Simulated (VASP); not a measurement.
# KBr (F-43m) in VASP: further runs

Aim: see how the results for KBr move with the level of theory and the settings. Levels: PBE, LDA, r2SCAN, HSE06. Tasks: single point.

Program: VASP 6.6.1. These are calculated values, not measurements. Logs are shortened: lines on timing, memory, paths and dates and some standing lists are left out, and cuts for length are marked.

## 1. The cell of the first run

Symmetry: F-43m, No. 216, cubic system. Conventional cell: a = 7.377 Å, b = 7.377 Å, c = 7.377 Å, α = 90.00°, β = 90.00°, γ = 90.00°. Within 4.2 Å of K (site symmetry -43m) lie 4 Br at 3.19 Å. Within 4.2 Å of Br (site symmetry -43m) lie 4 K at 3.19 Å.

## 2. Single point, PBE

Input file INCAR:

```
SYSTEM = KBr
  PREC = Accurate
  ENCUT = 520
  EDIFF = 1E-7
  ISMEAR = 0
  SIGMA = 0.01
  LREAL = .FALSE.
  LASPH = .TRUE.
  NELM = 100
  ALGO = Normal
  ISIF = 2
  LWAVE = .FALSE.
  LCHARG = .TRUE.
  GGA = PE
  LELF = .TRUE.
  LVHAR = .TRUE.
  NBANDS = 15
```

Input file KPOINTS:

```
regular mesh
0
G
  6 6 6
  0 0 0
```

Input file POSCAR:

```
KBr
1.0
    0.0000000000      3.6882992699      3.6882992699
    3.6882992699      0.0000000000      3.6882992699
    3.6882992699      3.6882992699      0.0000000000
K Br
1 1
Direct
    0.0000000000      0.0000000000      0.0000000000
    0.2500000000      0.2500000000      0.2500000000
```

Potentials or basis: VASP PAW PBE potentials, release 64 (K_sv, Br).

Run with:

```sh
> cat potpaw_PBE.64/K_sv/POTCAR potpaw_PBE.64/Br/POTCAR > POTCAR
> mpirun -np 1 vasp_std > vasp.out
```

OUTCAR:

```text
SYSTEM = KBr
   PREC = Accurate
   ENCUT = 520
   EDIFF = 1E-7
   ISMEAR = 0
   LREAL = .FALSE.
   LASPH = .TRUE.
   NELM = 100
   ISIF = 2
   GGA = PE

 ion  position               nearest neighbor table
   1  0.000  0.000  0.000-   2 3.19   2 3.19   2 3.19   2 3.19
   2  0.250  0.250  0.250-   1 3.19   1 3.19   1 3.19   1 3.19

  LATTYP: Found a face centered cubic cell.
 ALAT       =     7.3765985398

  Lattice vectors:

 A1 = (   0.0000000000,   3.6882992699,   3.6882992699)
 A2 = (   3.6882992699,   0.0000000000,   3.6882992699)
 A3 = (   3.6882992699,   3.6882992699,   0.0000000000)

Analysis of symmetry for initial positions (statically):
=====================================================================
 Subroutine PRICEL returns:
 Original cell was already a primitive cell.

 Routine SETGRP: Setting up the symmetry group for a
 face centered cubic supercell.

 Subroutine GETGRP returns: Found 24 space group operations
 (whereof 24 operations were pure point group operations)
 out of a pool of 48 trial point group operations.

The static configuration has the point symmetry T_d .

Analysis of symmetry for dynamics (positions and initial velocities):
=====================================================================
 Subroutine PRICEL returns:
 Original cell was already a primitive cell.

 Routine SETGRP: Setting up the symmetry group for a
 face centered cubic supercell.

 Subroutine GETGRP returns: Found 24 space group operations
 (whereof 24 operations were pure point group operations)
 out of a pool of 48 trial point group operations.

The dynamic configuration has the point symmetry T_d .

 Subroutine INISYM returns: Found 24 space group operations
 (whereof 24 operations are pure point group operations),
 and found     1 'primitive' translations

----------------------------------------------------------------------------------------

                                     Primitive cell

  volume of cell :     100.3479

  direct lattice vectors                    reciprocal lattice vectors
     0.000000000  3.688299270  3.688299270    -0.135563837  0.135563837  0.135563837
     3.688299270  0.000000000  3.688299270     0.135563837 -0.135563837  0.135563837
     3.688299270  3.688299270  0.000000000     0.135563837  0.135563837 -0.135563837

  length of vectors
     5.216042850  5.216042850  5.216042850     0.234803453  0.234803453  0.234803453

  position of ions in fractional coordinates (direct lattice)
     0.000000000  0.000000000  0.000000000
     0.250000000  0.250000000  0.250000000

  ion indices of the primitive-cell ions
   primitive index   ion index
                 1           1
                 2           2

----------------------------------------------------------------------------------------

 KPOINTS: regular mesh

Automatic generation of k-mesh.
 Grid dimensions read from file:
 generate k-points for:    6    6    6

 Generating k-lattice:

  Cartesian coordinates                     Fractional coordinates (reciprocal lattice)
    -0.022593973  0.022593973  0.022593973     0.166666667  0.000000000  0.000000000
     0.022593973 -0.022593973  0.022593973     0.000000000  0.166666667  0.000000000
     0.022593973  0.022593973 -0.022593973     0.000000000  0.000000000  0.166666667

  Length of vectors
     0.039133909  0.039133909  0.039133909

  Shift w.r.t. Gamma in fractional coordinates (k-lattice)
     0.000000000  0.000000000  0.000000000

 Subroutine IBZKPT returns following result:
 ===========================================

 Found     16 irreducible k-points:

 Following reciprocal coordinates:
            Coordinates               Weight
  0.000000  0.000000  0.000000      1.000000
  0.166667  0.000000  0.000000      8.000000
  0.333333  0.000000  0.000000      8.000000
  0.500000  0.000000  0.000000      4.000000
  0.166667  0.166667  0.000000      6.000000
  0.333333  0.166667  0.000000     24.000000
[... 8 lines left out ...]
 -0.333333  0.333333  0.166667     24.000000
 -0.333333  0.500000  0.166667     12.000000
   k-points           NKPTS =     16   k-points in BZ     NKDIM =     16   number of bands    NBANDS=     15
   number of dos      NEDOS =    301   number of ions     NIONS =      2
   total plane-waves  NPLWV =  64000
   dimension x,y,z NGX =    40 NGY =   40 NGZ =   40
   dimension x,y,z NGXF=    80 NGYF=   80 NGZF=   80
   ions per type =               1   1
   NGX,Y,Z   is equivalent  to a cutoff of  12.75, 12.75, 12.75 a.u.
   NGXF,Y,Z  is equivalent  to a cutoff of  25.50, 25.50, 25.50 a.u.
 SYSTEM =  KBr
   PREC   = accura    normal or accurate (medium, high low for compatibility)
   ISTART =      0    job   : 0-new  1-cont  2-samecut
   ICHARG =      2    charge: 1-file 2-atom 10-const
   ISPIN  =      1    spin polarized calculation?
   LNONCOLLINEAR =      F non collinear calculations
   LSORBIT =      F    spin-orbit coupling
   LASPH  =      T    aspherical Exc in radial PAW
   ENCUT  =  520.0 eV  38.22 Ry    6.18 a.u.   9.70  9.70  9.70*2*pi/ulx,y,z
   NELM   =    100;   NELMIN=  2; NELMDL= -5     # of ELM steps
   EDIFF  = 0.1E-06   stopping-criterion for ELM
   LREAL  =      F    real-space projection
   EDIFFG = 0.1E-05   stopping-criterion for IOM
   NSW    =      0    number of steps for IOM
   IBRION =     -1    ionic relax: 0-MD 1-quasi-New 2-CG
   NFREE  =      0    steps in history (QN), initial steepest desc. (CG)
   ISIF   =      2    stress and relaxation
   ISYM   =      2    0-nonsym 1-usesym 2-fastsym
   POTIM  = 0.5000    time-step for ionic-motion
   TEBEG  =    0.0;   TEEND  =   0.0 temperature during run
   PSTRESS=    0.0 pullay stress
   NELECT =      16.0000    total number of electrons
   NUPDOWN=      -1.0000    fix difference up-down
   EMIN   =  10.00;   EMAX   =-10.00  energy-range for DOS
   EFERMI =   0.00;   METHOD = LEGACY
   ISMEAR =     0;   SIGMA  =   0.01  broadening in eV -4-tet -1-fermi 0-gaus
   EFERMI_NEDOS =   21; number of points for ismear=-14 and -15
   IALGO  =     38    algorithm
   IMIX   =      4    mixing-type and parameters
     AMIX     =   0.40;   BMIX     =  1.00
     AMIX_MAG =   1.60;   BMIX_MAG =  1.00
  volume/ion in A,a.u.               =      50.17       338.59
  Fermi-wavevector in a.u.,A,eV,Ry     =   0.887725  1.677558 10.722159  0.788056
  Thomas-Fermi vector in A             =   2.009062
   LORBIT       =      0    0 simple, 1 ext, 2 COOP (PROOUT), +10 PAW based schemes
   GGA     = PE    functional components
   LHFCALC =     F    Hartree Fock is set to
   AEXX    =    0.0000 exact exchange contribution
   IVDW    =     0    specifies the selected vdW correction
   LEPSILON=     F    determine dielectric tensor
   LRPA    =     F    only Hartree local field effects (RPA)
 non-spin polarized calculation
 Gauss-broadening in eV      SIGMA  =   0.01
  energy-cutoff  :      520.00
  volume of cell :      100.35
 maximum number of plane-waves:      2733
   NGX = 19   NGY = 19   NGZ = 19

 number of electron      15.9999997 magnetization

 Free energy of the ion-electron system (eV)
  ---------------------------------------------------
  ext. energy  EPLUGINS =         0.00000000
  ---------------------------------------------------
  free energy    TOTEN  =        -6.03483103 eV

  energy without entropy =       -6.03483103  energy(sigma->0) =       -6.03483103

 E-fermi :  -3.0397     XC(G=0):  -5.9442

 val. band max:       -3.1320739722   @ k =  -0.3333   0.1667   0.0000
 cond. band min:       1.1492712839   @ k =   0.0000   0.0000   0.0000
 fundamental gap:      4.2813452561
 Fermi energy:        -3.0397427819

 k-point     1 :       0.0000    0.0000    0.0000
  band No.  band energies     occupation
      1     -30.9185      2.00000
      2     -15.0066      2.00000
      3     -14.4160      2.00000
      4     -14.4160      2.00000
      5     -14.4160      2.00000
      6      -3.1473      2.00000
      7      -3.1473      2.00000
      8      -3.1473      2.00000
      9       1.1493      0.00000
     10       5.4848      0.00000
     11       5.4848      0.00000
     12       6.4738      0.00000
     13       6.4738      0.00000
     14       6.4738      0.00000
     15       7.1897      0.00000

 k-point     2 :       0.1667    0.0000    0.0000
  band No.  band energies     occupation
      1     -30.9181      2.00000
      2     -15.0672      2.00000
      3     -14.4176      2.00000
      4     -14.4176      2.00000
      5     -14.3491      2.00000
      6      -3.2636      2.00000
      7      -3.1434      2.00000
      8      -3.1434      2.00000
      9       1.5787      0.00000
     10       5.2352      0.00000
     11       5.2352      0.00000
     12       6.1044      0.00000
     13       6.4788      0.00000
     14       6.9287      0.00000
     15       6.9287      0.00000

 k-point     3 :       0.3333    0.0000    0.0000
  band No.  band energies     occupation
      1     -30.9174      2.00000
      2     -15.1622      2.00000
      3     -14.4208      2.00000
      4     -14.4208      2.00000
      5     -14.2419      2.00000
      6      -3.4495      2.00000
      7      -3.1365      2.00000
      8      -3.1365      2.00000
      9       2.5425      0.00000
     10       4.8130      0.00000
     11       5.0730      0.00000
     12       5.0730      0.00000
     13       6.4746      0.00000
     14       6.6708      0.00000
     15       6.6708      0.00000

 k-point     4 :       0.5000    0.0000    0.0000
  band No.  band energies     occupation
      1     -30.9170      2.00000
      2     -15.2020      2.00000
      3     -14.4224      2.00000
      4     -14.4224      2.00000
      5     -14.1963      2.00000
      6      -3.5252      2.00000
      7      -3.1333      2.00000
      8      -3.1333      2.00000
      9       3.3967      0.00000
     10       3.8463      0.00000
     11       5.0743      0.00000
     12       5.0743      0.00000
     13       6.4644      0.00000
     14       6.4644      0.00000
     15       7.0162      0.00000
[... 163 lines left out ...]
 k-point    14 :       0.5000    0.3333    0.1667
  band No.  band energies     occupation
      1     -30.9169      2.00000
      2     -15.2119      2.00000
      3     -14.4331      2.00000
      4     -14.4259      2.00000
      5     -14.1710      2.00000
      6      -3.4482      2.00000
      7      -3.2291      2.00000
      8      -3.1433      2.00000
      9       3.0868      0.00000
     10       4.0836      0.00000
     11       4.9707      0.00000
     12       5.5762      0.00000
     13       6.5956      0.00000
     14       6.8110      0.00000
     15       7.1205      0.00000

 k-point    15 :      -0.3333    0.3333    0.1667
  band No.  band energies     occupation
      1     -30.9167      2.00000
      2     -15.2346      2.00000
      3     -14.4371      2.00000
      4     -14.4281      2.00000
      5     -14.1403      2.00000
      6      -3.4188      2.00000
      7      -3.3009      2.00000
      8      -3.1460      2.00000
      9       3.3293      0.00000
     10       4.0236      0.00000
     11       4.9993      0.00000
     12       5.5887      0.00000
     13       6.4417      0.00000
     14       6.8078      0.00000
     15       7.1540      0.00000

 k-point    16 :      -0.3333    0.5000    0.1667
  band No.  band energies     occupation
      1     -30.9166      2.00000
      2     -15.2458      2.00000
      3     -14.4361      2.00000
      4     -14.4315      2.00000
      5     -14.1256      2.00000
      6      -3.4701      2.00000
      7      -3.2553      2.00000
      8      -3.1557      2.00000
      9       3.1253      0.00000
     10       4.0583      0.00000
     11       5.7158      0.00000
     12       5.8086      0.00000
     13       6.1874      0.00000
     14       6.4970      0.00000
     15       7.0930      0.00000

------------------------ aborting loop because EDIFF is reached ----------------------------------------

  FORCE on cell =-STRESS in cart. coord.  units (eV):
  Direction    XX          YY          ZZ          XY          YZ          ZX
  --------------------------------------------------------------------------------------
  -------------------------------------------------------------------------------------
  Total        0.1756619      0.1756619      0.1756619      0.0000000     -0.0000000     -0.0000000
  in kB        2.8046567      2.8046567      2.8046567      0.0000000     -0.0000000     -0.0000000
  external PRESSURE =       2.8046567 kB  Pullay stress =       0.0000000 kB

 VOLUME and BASIS-vectors are now :
 -----------------------------------------------------------------------------
  energy-cutoff  :      520.00
  volume of cell :      100.35
      direct lattice vectors                 reciprocal lattice vectors
     0.000000000  3.688299270  3.688299270    -0.135563837  0.135563837  0.135563837
     3.688299270  0.000000000  3.688299270     0.135563837 -0.135563837  0.135563837
     3.688299270  3.688299270  0.000000000     0.135563837  0.135563837 -0.135563837

 POSITION                                       TOTAL-FORCE (eV/Angst)
 -----------------------------------------------------------------------------------
      0.00000      0.00000      0.00000         0.000000      0.000000      0.000000
      1.84415      1.84415      1.84415        -0.000000     -0.000000     -0.000000
 -----------------------------------------------------------------------------------
    total drift:                               -0.000000     -0.000000     -0.000000

  FREE ENERGIE OF THE ION-ELECTRON SYSTEM (eV)
  ---------------------------------------------------
  free  energy   TOTEN  =        -6.0348310266 eV

  energy  without entropy=       -6.0348310266  energy(sigma->0) =       -6.03483103
```

Run time: 37 s. Hardware: 1 thread of Intel Xeon Platinum 8488C (Sapphire Rapids), shared host; peak memory 0.24 GiB.

Results:

* Free energy: -6.0348 eV
* Pressure: 0.3 GPa
* Band gap on the k mesh: 4.28 eV (least direct gap 4.30 eV)

Levels at points of the mesh, in eV from the valence-band top:
| k point | band 5 | band 6 | band 7 | band 8 | band 9 | band 10 | band 11 | band 12 |
| --- | --- | --- | --- | --- | --- | --- | --- | --- |
| (0.00, 0.00, 0.00) | -11.28 | -0.02 | -0.02 | -0.02 | 4.28 | 8.62 | 8.62 | 9.61 |
| (0.50, 0.00, 0.00) | -11.06 | -0.39 | 0.00 | 0.00 | 6.53 | 6.98 | 8.21 | 8.21 |
| (0.50, 0.50, 0.00) | -11.00 | -0.44 | -0.02 | -0.02 | 6.07 | 7.18 | 8.93 | 9.46 |

Caveat: the structure was generated, so it needn't be the stable form of KBr. A k mesh can miss the band edges.

(Continued in part 2 of 2.)
